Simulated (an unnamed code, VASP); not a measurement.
**Two plane-wave programs on LiPS3**

```
Li P S
1.0
     3.15417    1.82106    4.86414
    -3.15417    1.82106    4.86414
     0.00000   -3.64213    4.86414
Li P S
2 2 6
Cartesian
  0.0000 0.0000 10.9443
  0.0000 0.0000 3.6481
  0.0000 0.0000 7.2962
  0.0000 0.0000 0.0000
  -0.7341 -1.8211 6.0802
  -1.2100 1.5463 6.0802
  0.7341 1.8211 8.5122
  -1.9442 -0.2747 8.5122
  1.2100 -1.5463 8.5122
  1.9442 0.2747 6.0802
```

Alike in both runs: functional PBE; k mesh 6 × 6 × 6; occupations gaussian, width 0.1 eV; no spin polarisation.

The unnamed code relaxed the structure, and its values are those at the end. VASP's run is a single point on that final structure, the one shown.

|  | VASP | unnamed code |
| --- | --- | --- |
| version | VASP 6.6.1 | unnamed code |
| potentials or method | VASP PAW PBE potentials, release 64 (Li_sv, P, S) | scalar-relativistic, plane waves, PAW |
| plane-wave cutoff (eV) | 520 | 420 |
| valence electrons in the cell | 52 | 52 |

```csv
,VASP,unnamed code,unnamed code less VASP
gap on the k mesh at the Fermi level (eV),none,none,-
rms of the force components (eV/Å),0.008,0.001,-0.0075
```

A gap of «none» marks a metal or a gap that the smearing closes.

Noted on VASP's run: the cutoff is under 1.25 times that of the potentials, so the pressure is a little rough.

Time and hardware:

- unnamed code: 110 s of wall time on 1 thread of an Arm Neoverse V1, started by `dft run input.yaml --threads 1 --pin off --max-ram 2560MiB --backend cpu --events-out ev --progress --plain --runs-dir out`.

Each run was timed once on a shared host, so it is rough. The unnamed code's time covers its whole relaxation, of 8 steps. The unnamed code was a development build. These times show the scale of the cost.
